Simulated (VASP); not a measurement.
# SiRu4 in VASP: relaxation of the atoms with PBE

Aim: the relaxation of the atoms of SiRu4 with PBE.

All numbers are computed with VASP 6.6.1; they aren't measurements. Logs are shortened: lines on timing, memory, paths and dates and some standing lists are left out, and cuts for length are marked.

### Step 1. The cell of the first run

The cell holds a slab with vacuum, 5 atoms: a = 2.720 Å, b = 2.720 Å, c = 21.866 Å, α = 90.00°, β = 90.00°, γ = 120.00°.

### Step 2. Relaxation of the atoms, PBE

The input, INCAR:

```
SYSTEM = SiRu4
ALGO = Fast
DIPOL = 0.5 0.5 0.379
EDIFF = 1E-7
EDIFFG = -0.025
ENCUT = 520
GGA = PE
IBRION = 2
IDIPOL = 3
ISIF = 2
ISMEAR = 0
KPAR = 4
LASPH = .TRUE.
LCHARG = .FALSE.
LDIPOL = .TRUE.
LREAL = .FALSE.
LWAVE = .FALSE.
NELM = 60
NSW = 36
PREC = Accurate
SIGMA = 0.1
```

The input, KPOINTS:

```
k-points
0
G
  12 12 1
  0 0 0
```

The input, POSCAR:

```
SiRu4
1.0
    2.7197977464      0.0000000000      0.0000000000
   -1.3598988732      2.3554139415      0.0000000000
    0.0000000000      0.0000000000     21.8663388848
Ru Si
4 1
Selective dynamics
Direct
    0.6666666667      0.3333333333      0.1829295714  F F F
    0.3333333333      0.6666666667      0.2811778375  F F F
    0.6666666667      0.3333333333      0.3790816284  F F F
    0.3333333333      0.6666666667      0.4740774823  F F F
    0.5000000000      1.0000000000      0.5773866082  F F T
```

Potentials or basis: VASP PAW PBE potentials, release 64 (Ru_pv, Si).

Launch:

```
> cat potpaw_PBE.64/Ru_pv/POTCAR potpaw_PBE.64/Si/POTCAR > POTCAR
> mpirun -np 4 vasp_std > vasp.out
```

OUTCAR:

```text
SYSTEM = SiRu4
   EDIFF = 1E-7
   EDIFFG = -0.025
   ENCUT = 520
   GGA = PE
   IBRION = 2
   ISIF = 2
   ISMEAR = 0
   LASPH = .TRUE.
   LREAL = .FALSE.
   NELM = 60
   NSW = 36
   PREC = Accurate

 ion  position               nearest neighbor table
   1  0.667  0.333  0.183-   2 2.66   2 2.66   2 2.66
   2  0.333  0.667  0.281-   3 2.65   3 2.65   3 2.65   1 2.66   1 2.66   1 2.66
   3  0.667  0.333  0.379-   4 2.60   4 2.60   4 2.60   2 2.65   2 2.65   2 2.65
   4  0.333  0.667  0.474-   5 2.39   3 2.60   3 2.60   3 2.60   5 3.07   5 3.07
   5  0.500  0.000  0.577-   4 2.39   4 3.07   4 3.07

  LATTYP: Found a hexagonal cell.
 ALAT       =     2.7197977464
 C/A-ratio  =     8.0396929933

  Lattice vectors:

 A1 = (   2.7197977464,   0.0000000000,   0.0000000000)
 A2 = (  -1.3598988732,   2.3554139415,   0.0000000000)
 A3 = (   0.0000000000,   0.0000000000,  21.8663388848)

Analysis of symmetry for initial positions (statically):
=====================================================================
 Subroutine PRICEL returns:
 Original cell was already a primitive cell.

 Routine SETGRP: Setting up the symmetry group for a
 hexagonal supercell.

 Subroutine GETGRP returns: Found  2 space group operations
 (whereof  2 operations were pure point group operations)
 out of a pool of 24 trial point group operations.

The static configuration has the point symmetry C_1h.

Analysis of symmetry for dynamics (positions and initial velocities):
=====================================================================
 Subroutine PRICEL returns:
 Original cell was already a primitive cell.

 Routine SETGRP: Setting up the symmetry group for a
 hexagonal supercell.

 Subroutine GETGRP returns: Found  2 space group operations
 (whereof  2 operations were pure point group operations)
 out of a pool of 24 trial point group operations.

The dynamic configuration has the point symmetry C_1h.

Analysis of constrained symmetry for selective dynamics:
=====================================================================
 Subroutine PRICEL returns:
 Original cell was already a primitive cell.

 Routine SETGRP: Setting up the symmetry group for a
 hexagonal supercell.

 Subroutine GETGRP returns: Found  2 space group operations
 (whereof  2 operations were pure point group operations)
 out of a pool of 24 trial point group operations.

The constrained configuration has the point symmetry C_1h.

 Subroutine INISYM returns: Found  2 space group operations
 (whereof  2 operations are pure point group operations),
 and found     1 'primitive' translations

----------------------------------------------------------------------------------------

                                     Primitive cell

  volume of cell :     140.0812

  direct lattice vectors                    reciprocal lattice vectors
     2.719797746  0.000000000  0.000000000     0.367674398  0.212276913  0.000000000
    -1.359898873  2.355413942  0.000000000     0.000000000  0.424553826  0.000000000
     0.000000000  0.000000000 21.866338885     0.000000000  0.000000000  0.045732393

  length of vectors
     2.719797746  2.719797746 21.866338885     0.424553826  0.424553826  0.045732393

  position of ions in fractional coordinates (direct lattice)
     0.666666667  0.333333333  0.182929571
     0.333333333  0.666666667  0.281177838
     0.666666667  0.333333333  0.379081628
     0.333333333  0.666666667  0.474077482
     0.500000000  0.000000000  0.577386608

  ion indices of the primitive-cell ions
   primitive index   ion index
                 1           1
                 2           2
                 3           3
                 4           4
                 5           5

----------------------------------------------------------------------------------------

 KPOINTS: k-points

Automatic generation of k-mesh.
 Grid dimensions read from file:
 generate k-points for:   12   12    1

 Generating k-lattice:

  Cartesian coordinates                     Fractional coordinates (reciprocal lattice)
     0.030639533  0.017689743  0.000000000     0.083333333  0.000000000  0.000000000
     0.000000000  0.035379485  0.000000000     0.000000000  0.083333333  0.000000000
     0.000000000  0.000000000  0.045732393     0.000000000  0.000000000  1.000000000

  Length of vectors
     0.035379485  0.035379485  0.045732393

  Shift w.r.t. Gamma in fractional coordinates (k-lattice)
     0.000000000  0.000000000  0.000000000

 Subroutine IBZKPT returns following result:
 ===========================================

 Found     43 irreducible k-points:

 Following reciprocal coordinates:
            Coordinates               Weight
  0.000000  0.000000  0.000000      1.000000
  0.083333  0.000000  0.000000      4.000000
  0.000000  0.083333  0.000000      2.000000
  0.166667  0.000000  0.000000      4.000000
  0.000000  0.166667  0.000000      2.000000
  0.250000  0.000000  0.000000      4.000000
[... 16 lines left out ...]
 -0.083333  0.416667  0.000000      4.000000
 -0.416667  0.333333  0.000000      4.000000
 [... further k-points ...]
   k-points           NKPTS =     43   k-points in BZ     NKDIM =     43   number of bands    NBANDS=     36
   number of dos      NEDOS =    301   number of ions     NIONS =      5
   total plane-waves  NPLWV =  67200
   dimension x,y,z NGX =    20 NGY =   20 NGZ =  168
   dimension x,y,z NGXF=    40 NGYF=   40 NGZF=  336
   ions per type =               4   1
   NGX,Y,Z   is equivalent  to a cutoff of  12.22, 12.22, 12.77 a.u.
   NGXF,Y,Z  is equivalent  to a cutoff of  24.45, 24.45, 25.55 a.u.
 SYSTEM =  SiRu4
   PREC   = accura    normal or accurate (medium, high low for compatibility)
   ISTART =      0    job   : 0-new  1-cont  2-samecut
   ICHARG =      2    charge: 1-file 2-atom 10-const
   ISPIN  =      1    spin polarized calculation?
   LNONCOLLINEAR =      F non collinear calculations
   LSORBIT =      F    spin-orbit coupling
   LASPH  =      T    aspherical Exc in radial PAW
   ENCUT  =  520.0 eV  38.22 Ry    6.18 a.u.   5.06  5.06 40.66*2*pi/ulx,y,z
   NELM   =     60;   NELMIN=  2; NELMDL= -5     # of ELM steps
   EDIFF  = 0.1E-06   stopping-criterion for ELM
   LREAL  =      F    real-space projection
   EDIFFG = -.3E-01   stopping-criterion for IOM
   NSW    =     36    number of steps for IOM
   IBRION =      2    ionic relax: 0-MD 1-quasi-New 2-CG
   NFREE  =      1    steps in history (QN), initial steepest desc. (CG)
   ISIF   =      2    stress and relaxation
   ISYM   =      2    0-nonsym 1-usesym 2-fastsym
   POTIM  = 0.5000    time-step for ionic-motion
   TEBEG  =    0.0;   TEEND  =   0.0 temperature during run
   PSTRESS=    0.0 pullay stress
   NELECT =      60.0000    total number of electrons
   NUPDOWN=      -1.0000    fix difference up-down
   EMIN   =  10.00;   EMAX   =-10.00  energy-range for DOS
   EFERMI =   0.00;   METHOD = LEGACY
   ISMEAR =     0;   SIGMA  =   0.10  broadening in eV -4-tet -1-fermi 0-gaus
   EFERMI_NEDOS =   21; number of points for ismear=-14 and -15
   IALGO  =     68    algorithm
   IMIX   =      4    mixing-type and parameters
     AMIX     =   0.40;   BMIX     =  1.00
     AMIX_MAG =   1.60;   BMIX_MAG =  1.00
  volume/ion in A,a.u.               =      28.02       189.06
  Fermi-wavevector in a.u.,A,eV,Ry     =   1.234048  2.332012 20.719954  1.522874
  Thomas-Fermi vector in A             =   2.368753
   LORBIT       =      0    0 simple, 1 ext, 2 COOP (PROOUT), +10 PAW based schemes
   GGA     = PE    functional components
   LHFCALC =     F    Hartree Fock is set to
   AEXX    =    0.0000 exact exchange contribution
   IVDW    =     0    specifies the selected vdW correction
   LEPSILON=     F    determine dielectric tensor
   LRPA    =     F    only Hartree local field effects (RPA)
 conjugate gradient relaxation of ions
 non-spin polarized calculation
 RMM-DIIS sequential band-by-band and
 Gauss-broadening in eV      SIGMA  =   0.10
  energy-cutoff  :      520.00
  volume of cell :      140.08
 maximum number of plane-waves:      3813
   NGX = 11   NGY = 11   NGZ = 81

 dipolmoment           0.000000      0.000000      0.000073 electrons x Angstroem

 number of electron      60.0000020 magnetization

 dipolmoment           0.000000      0.000000     -0.015598 electrons x Angstroem

 Free energy of the ion-electron system (eV)
  ---------------------------------------------------
  ext. energy  EPLUGINS =         0.00000000
  ---------------------------------------------------
  free energy    TOTEN  =       -40.58339030 eV

  energy without entropy =      -40.56025342  energy(sigma->0) =      -40.57182186

 E-fermi :   3.5758     XC(G=0):  -7.5228

 val. band max:        3.5716520671   @ k =   0.0833   0.0000   0.0000
 cond. band min:       3.5811920617   @ k =   0.0833   0.0833   0.0000
 fundamental gap:      0.0095399946
 Fermi energy:         3.5758108047

 k-point     1 :       0.0000    0.0000    0.0000
  band No.  band energies     occupation
      1     -40.0030      2.00000
      2     -39.6006      2.00000
      3     -39.2277      2.00000
      4     -39.2197      2.00000
      5     -39.1427      2.00000
      6     -39.1320      2.00000
[... 28 lines left out ...]
     35       4.4570      0.00000
     36       4.4675      0.00000

 k-point     2 :       0.0833    0.0000    0.0000
  band No.  band energies     occupation
      1     -39.9856      2.00000
      2     -39.6028      2.00000
      3     -39.2639      2.00000
      4     -39.2397      2.00000
      5     -39.2130      2.00000
      6     -39.1499      2.00000
[... 28 lines left out ...]
     35       4.4398      0.00000
     36       4.8183      0.00000
[... 817 lines left out ...]
     35       5.4905      0.00000
     36       5.6263      0.00000

 k-point    24 :      -0.4167    0.3333    0.0000
  band No.  band energies     occupation
      1     -39.9050      2.00000
      2     -39.8772      2.00000
      3     -39.6788      2.00000
      4     -39.5557      2.00000
      5     -39.4288      2.00000
      6     -39.3349      2.00000
[... 28 lines left out ...]
     35       5.4221      0.00000
     36       5.6567      0.00000

 [... further k-points ...]

------------------------ aborting loop because EDIFF is reached ----------------------------------------

 vacuum level on the upper side and lower side of the slab       (xc-potential included)        -0.335         0.064

  FORCE on cell =-STRESS in cart. coord.  units (eV):
  Direction    XX          YY          ZZ          XY          YZ          ZX
  --------------------------------------------------------------------------------------
  -------------------------------------------------------------------------------------
  Total       -2.0805058     -2.0665223     -0.4794075      0.0000000      1.4483616      0.0000000
  in kB      -23.7957600    -23.6358247     -5.4832173      0.0000000     16.5656192      0.0000000
  external PRESSURE =     -17.6382673 kB  Pullay stress =       0.0000000 kB

 VOLUME and BASIS-vectors are now :
 -----------------------------------------------------------------------------
  energy-cutoff  :      520.00
  volume of cell :      140.08
      direct lattice vectors                 reciprocal lattice vectors
     2.719797746  0.000000000  0.000000000     0.367674398  0.212276913  0.000000000
    -1.359898873  2.355413942  0.000000000     0.000000000  0.424553826  0.000000000
     0.000000000  0.000000000 21.866338885     0.000000000  0.000000000  0.045732393

 POSITION                                       TOTAL-FORCE (eV/Angst)
 -----------------------------------------------------------------------------------
      1.35990      0.78514      4.00000         0.000000     -0.021633      0.606793
     -0.00000      1.57028      6.14833         0.000000      0.035914     -0.491196
      1.35990      0.78514      8.28913         0.000000     -0.124040     -0.645068
     -0.00000      1.57028     10.36634        -0.000000     -0.423665      0.519672
      1.35990      0.00000     12.62533         0.000000      0.533424      0.009799
 -----------------------------------------------------------------------------------
    total drift:                               -0.000000      0.000102      0.000945

  FREE ENERGIE OF THE ION-ELECTRON SYSTEM (eV)
  ---------------------------------------------------
  free  energy   TOTEN  =       -40.5833903022 eV

  energy  without entropy=      -40.5602534195  energy(sigma->0) =      -40.57182186

 reached required accuracy - stopping structural energy minimisation

 vacuum level on the upper side and lower side of the slab         8.096         8.505
```

Wall time 70 s (4 MPI ranks of Oxide Virtual Turin-like, shared host); peak memory 0.33 GiB.

What came out:

```
Free energy            : -40.5834 eV
Band gap on the k mesh : zero (bands 30 and 31 overlap by 2.22 eV)
```

Final structure:
```xyz
5
Lattice="2.7198 0.0000 0.0000 -1.3599 2.3554 0.0000 0.0000 0.0000 21.8663" Properties=species:S:1:pos:R:3 pbc="T T T"
Ru    1.3599    0.7851    4.0000
Ru    0.0000    1.5703    6.1483
Ru    1.3599    0.7851    8.2891
Ru    0.0000    1.5703   10.3663
Si    1.3599    0.0000   12.6253
```

Caveat: the relaxation stopped at its first step, so nothing moved.
